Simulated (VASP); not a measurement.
Wanted: the native input for a VASP 6.6.1 run.

```
Task                   : single point
Functional             : PBE
Potentials or basis    : VASP PAW PBE potentials, release 64 (Ga_d, Sn_d, O)
Cutoff                 : 600 eV
k mesh                 : 4 × 4 × 4
Occupations            : gaussian, width 0.15 eV
Spin                   : no spin polarisation
Dipole correction      : no
Further INCAR settings : ALGO = Normal; EDIFF = 1e-06; NBANDS = 41
```

The structure of Ga2SnO4 lies in POSCAR:

```
Ga2SnO4
1.0
   -2.0823929093      2.0823929093      5.4171884396
    2.0823929093     -2.0823929093      5.4171884396
    2.0823929093      2.0823929093     -5.4171884396
Ga Sn O
2 1 4
Direct
    0.8556572647      0.8556572647      0.0000000000
    0.1443427353      0.1443427353      0.0000000000
    0.5000000000      0.5000000000      0.0000000000
    0.0000000000      0.5000000000      0.5000000000
    0.5000000000      0.0000000000      0.5000000000
    0.6865533856      0.6865533856      0.0000000000
    0.3134466144      0.3134466144      0.0000000000
```

The cell was generated, and may not be a known phase.

The input as run:

INCAR

```
SYSTEM = Ga2SnO4
PREC = Accurate ; ENCUT = 600
EDIFF = 1E-6 ; ISMEAR = 0
SIGMA = 0.15 ; LREAL = .False.
LASPH = .True. ; NELM = 120
ALGO = Normal ; ISIF = 2
LWAVE = .False. ; LCHARG = .False.
GGA = PE ; NBANDS = 41
GGA_COMPAT = .False.
```

KPOINTS

```
regular mesh
0
Gamma
  4 4 4
  0 0 0
```

Potentials or basis: VASP PAW PBE potentials, release 64 (Ga_d, Sn_d, O).

Command:

```console
$ cat potpaw_PBE.64/Ga_d/POTCAR potpaw_PBE.64/Sn_d/POTCAR potpaw_PBE.64/O/POTCAR > POTCAR
$ mpirun -np 1 vasp_std > vasp.out
```

It gave:

| Item | Value |
| --- | --- |
| Pressure | 0.6 GPa |
| Largest force | 0.067 eV/Å |
| Band gap on the k mesh | zero (bands 32 and 33 overlap by 0.42 eV) |

Caveat: the k points lie up to 0.40 Å⁻¹ apart; semilocal functionals underestimate gaps, and a narrow one can read as zero; spin-orbit coupling is left out, which moves the levels of the heavy elements.

Wall time 100 s on 1 thread of Intel Xeon 8481C (shared host), peak memory 0.37 GiB.
